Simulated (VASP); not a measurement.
Write the native input for VASP 6.6.1 that does the following.

```
Task                   : single point
Functional             : r2SCAN
Potentials or basis    : VASP PAW PBE potentials, release 64 (Pt, Se)
Cutoff                 : 520 eV
k mesh                 : 12 × 12 × 10
Occupations            : gaussian, width 0.15 eV
Spin                   : no spin polarisation
Dipole correction      : no
Further INCAR settings : ALGO = Normal; EDIFF = 1e-06; NBANDS = 18
```

Crystal: PtSe2.

```
Pt Se
1.0
     3.83572    0.00000    0.00000
    -1.91786    3.32183    0.00000
     0.00000    0.00000    4.91014
Pt Se
1 2
Cartesian
  0.0000 0.0000 0.0000
  0.0000 2.2146 1.2275
  1.9179 1.1073 3.6826
```

This cell differs from its parent crystal: strain +0.030 along x and y, -0.030 along z.

One way to write it, as run:

POSCAR

```
PtSe2
1.0
    3.8357206227      0.0000000000      0.0000000000
   -1.9178603114      3.3218315011      0.0000000000
    0.0000000000      0.0000000000      4.9101400000
Pt Se
1 2
Direct
    0.0000000000      0.0000000000      0.0000000000
    0.3333333333      0.6666666667      0.2500000000
    0.6666666667      0.3333333333      0.7500000000
```

INCAR.step1

```
SYSTEM = PtSe2
PREC = Accurate
ENCUT = 520
ISMEAR = 0
SIGMA = 0.15
LREAL = .FALSE.
LASPH = .TRUE.
NELM = 60
NBANDS = 18
GGA = PE
ALGO = Normal
EDIFF = 1E-4
LWAVE = .TRUE.
LCHARG = .FALSE.
```

INCAR.step2

```
SYSTEM = PtSe2
PREC = Accurate
ENCUT = 520
EDIFF = 1E-6
ISMEAR = 0
SIGMA = 0.15
LREAL = .FALSE.
LASPH = .TRUE.
NELM = 60
ALGO = Normal
ISIF = 2
LWAVE = .FALSE.
LCHARG = .FALSE.
METAGGA = R2SCAN
LMIXTAU = .TRUE.
NBANDS = 18
ISTART = 1
```

KPOINTS

```
regular mesh
0
G
  12 12 10
  0 0 0
```

Potentials or basis: VASP PAW PBE potentials, release 64 (Pt, Se).

Launch:

```console
$ cat potpaw_PBE.64/Pt/POTCAR potpaw_PBE.64/Se/POTCAR > POTCAR
$ cp INCAR.step1 INCAR
$ mpirun -np 1 vasp_std > vasp.out
$ cp INCAR.step2 INCAR
$ mpirun -np 1 vasp_std > vasp.out
```

Results of the run:

The pressure is -0.7 GPa and the largest force is 0.160 eV/Å. The band gap on the k mesh is zero (bands 11 and 12 overlap by 0.51 eV).

Caveat: the cell differs from its parent crystal (strain +0.030 along x and y, -0.030 along z); the PAW data sets were made with another functional, which shifts forces and pressure a little; spin-orbit coupling is left out, which moves the levels of the heavy elements.

Run time: 12 min on 1 thread of Oxide Virtual Turin-like Processor (shared host), peak memory 0.29 GiB.
